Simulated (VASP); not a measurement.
Set up this calculation in VASP 6.6.1, as the native input.

- Task: single point
- Functional: PBE
- Potentials or basis: VASP PAW PBE potentials, release 64 (Mg, Cd, Se, O)
- Cutoff: 600 eV
- k mesh: 3 × 3 × 2
- Occupations: gaussian, width 0.15 eV
- Spin: no spin polarisation
- Dipole correction: no
- Further INCAR settings: ALGO = Normal; EDIFF = 1e-06; NBANDS = 31

The structure of Mg3CdSe2O2 lies in POSCAR:

```
Mg3CdSe2O2
1.0
    4.6371835675     -0.0000000029      0.0000000000
   -2.3185917812      4.0159187729      0.0000000000
    0.0000000000      0.0000000000     10.4671836000
Mg Cd Se O
3 1 2 2
Direct
    0.3333333333      0.6666666667      0.5000000000
    0.6666666667      0.3333333333      0.5000000000
    0.0000000000      0.0000000000      0.0000000000
    0.0000000000      0.0000000000      0.5000000000
    0.0000000000      0.0000000000      0.2632039408
    0.0000000000      0.0000000000      0.7367960592
    0.3333333333      0.6666666667      0.0000000000
    0.6666666667      0.3333333333      0.0000000000
```

The cell was generated, and may not be a known phase.

One way to write it, as run:

INCAR

```
SYSTEM = Mg3CdSe2O2
PREC     = Accurate       ! precision mode
ENCUT    = 600            ! plane-wave cutoff, eV
EDIFF    = 1E-6           ! SCF threshold, eV
ISMEAR   = 0              ! smearing method
SIGMA    = 0.15           ! smearing width, eV
LREAL    = .FALSE.        ! projectors in reciprocal space
LASPH    = .TRUE.         ! aspherical terms in the spheres
NELM     = 120            ! most SCF steps
ALGO     = Normal         ! electronic algorithm
ISIF     = 2              ! what is computed and relaxed
LWAVE    = .FALSE.        ! write WAVECAR
LCHARG   = .FALSE.        ! write CHGCAR
GGA      = PE             ! functional
NBANDS   = 31             ! bands
GGA_COMPAT= .FALSE.
```

KPOINTS

```
regular mesh
0
G
  3 3 2
  0 0 0
```

Potentials or basis: VASP PAW PBE potentials, release 64 (Mg, Cd, Se, O).

Run with:

```console
$ cat potpaw_PBE.64/Mg/POTCAR potpaw_PBE.64/Cd/POTCAR potpaw_PBE.64/Se/POTCAR potpaw_PBE.64/O/POTCAR > POTCAR
$ mpirun -np 1 vasp_std > vasp.out
```

It gave:

```yaml
Pressure: 0.0 GPa
Largest_force: 0.081 eV/Å
Band_gap_on_the_k_mesh: zero (bands 21 and 22 overlap by 0.23 eV)
```

Caveat: the k points lie up to 0.52 Å⁻¹ apart; semilocal functionals underestimate gaps, and a narrow one can read as zero.

Run time: 66 s on 1 thread of Intel Xeon 8481C, on a shared host, peak memory 0.39 GiB.
